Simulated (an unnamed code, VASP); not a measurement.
## NiN2 in VASP and in the unnamed code

```
CELL_PARAMETERS angstrom
0.00000 2.32864 2.32864
2.32864 0.00000 2.32864
2.32864 2.32864 0.00000
ATOMIC_POSITIONS crystal
Ni 0.00000 0.00000 0.00000
N 0.25000 0.25000 0.25000
N 0.75000 0.75000 0.75000
```

Alike in both runs: functional PBE; k mesh 6 × 6 × 6; occupations gaussian, width 0.1 eV; no spin polarisation.

The unnamed code relaxed the structure, and its values are those at the end. VASP's run is a single point on that final structure, the one shown.

|  | VASP | unnamed code |
| --- | --- | --- |
| version | VASP 6.6.1 | unnamed code |
| potentials or method | VASP PAW PBE potentials, release 64 (Ni, N) | scalar-relativistic, plane waves, PAW |
| plane-wave cutoff (eV) | 600 | 420 |
| valence electrons in the cell | 20 | 28 |

|  | VASP | unnamed code | unnamed code less VASP |
| --- | --- | --- | --- |
| gap on the k mesh at the Fermi level (eV) | none | none | - |
| pressure (GPa) | -0.1 | 0.0 | +0.10 |

A gap of «none» marks a metal or a gap that the smearing closes. VASP's potentials hold 20 valence electrons a cell and the unnamed code's 28, so a difference there can come from the potentials and not from the codes.

The k mesh is coarse, so the values compare programs but aren't converged.

How long it took:

- unnamed code: 5.8 s of wall time on 1 thread of an Arm Neoverse V1, started by `dft run input.yaml --threads 1 --pin off --max-ram 2560MiB --backend cpu --events-out ev --progress --plain --runs-dir out`.

Each time is that of a single run on a host shared with other jobs, which can slow it. The unnamed code's time covers its whole relaxation, of 7 steps. The unnamed code was a development build. These times show the scale of the cost.
